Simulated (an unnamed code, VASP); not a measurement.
## Two plane-wave programs on Sn12SO23

```xyz
36
Lattice="4.7880 4.8666 0.0000 -4.7880 4.8666 0.0000 0.0000 0.0000 9.7227" Properties=species:S:1:pos:R:3 pbc="T T T"
Sn    2.4733    2.4766    1.7317
Sn    2.3763    2.4141    4.8613
Sn    2.4733    2.4766    7.9910
Sn   -2.3697    2.3878    1.6365
Sn   -2.3600    2.4633    4.8613
Sn   -2.3697    2.3878    8.0862
Sn   -0.0467   -0.2580    0.0000
Sn    0.0186    0.0128    3.2548
Sn    0.0186    0.0128    6.4679
Sn    0.0216    4.8692    0.0000
Sn    0.0217    4.8883    3.2526
Sn    0.0217    4.8883    6.4701
S     0.9643    1.8324    0.0000
O     1.4358    1.5328    3.2613
O     1.4358    1.5328    6.4614
O     1.4248    6.4221    0.0000
O     1.4358    6.4239    3.2811
O     1.4358    6.4239    6.4416
O    -0.9492    5.7806    1.6309
O    -0.9755    5.7546    4.8613
O    -0.9492    5.7806    8.0918
O     3.7339    5.6365    1.6547
O     3.8512    5.7919    4.8613
O     3.7339    5.6365    8.0680
O     1.0532    4.0830    1.6645
O     0.9705    3.9564    4.8613
O     1.0532    4.0830    8.0582
O    -3.8417    3.8826    1.6698
O    -3.7812    3.9989    4.8613
O    -3.8417    3.8826    8.0529
O    -1.4172    8.0787    0.0000
O    -1.3856    8.1946    3.3135
O    -1.3856    8.1946    6.4092
O    -1.5042    3.4135    0.0000
O    -1.3880    3.3307    3.2230
O    -1.3880    3.3307    6.4997
```

Alike in both runs: functional PBE; k mesh 3 × 3 × 2; occupations fermi-dirac, width 0.01 eV; no spin polarisation.

The unnamed code relaxed the structure, and its values are those at the end. VASP's run is a single point on that final structure, the one shown.

|  | VASP | unnamed code |
| --- | --- | --- |
| version | VASP 6.6.1 | unnamed code |
| potentials or method | VASP PAW PBE potentials, release 64 (Sn_d, S, O) | plane-wave PAW, scalar-relativistic |
| plane-wave cutoff (eV) | 520 | 420 |
| valence electrons in the cell | 312 | 312 |

|  | VASP | unnamed code | unnamed code less VASP |
| --- | --- | --- | --- |
| gap on the k mesh at the Fermi level (eV) | 0.83 | 0.82 | -0.006 |
| pressure (GPa) | 5.3 | 4.8 | -0.52 |
| rms of the force components (eV/Å) | 0.016 | 0.004 | -0.0127 |

The functional is the same, so the differences come from potentials, cutoffs and numerics. The unnamed code's warnings: stress scf threshold loose.

Time and hardware:

|  | unnamed code | VASP |
| --- | --- | --- |
| wall time | 10 min | not given |
| run on | 1 thread | 1 core |
| processor | Arm Neoverse V2 | AMD EPYC 9R45 (Zen 5) |
| launch command | `dft run input.yaml --threads 1 --pin off --max-ram 3072MiB --backend cpu --events-out ev --progress --plain --runs-dir out` | `mpirun -np 1 vasp_std > vasp.out` |

Each run was timed once on a host shared with other jobs, which can slow it. The unnamed code's time covers its whole relaxation, of 7 steps. The unnamed code was a development build.
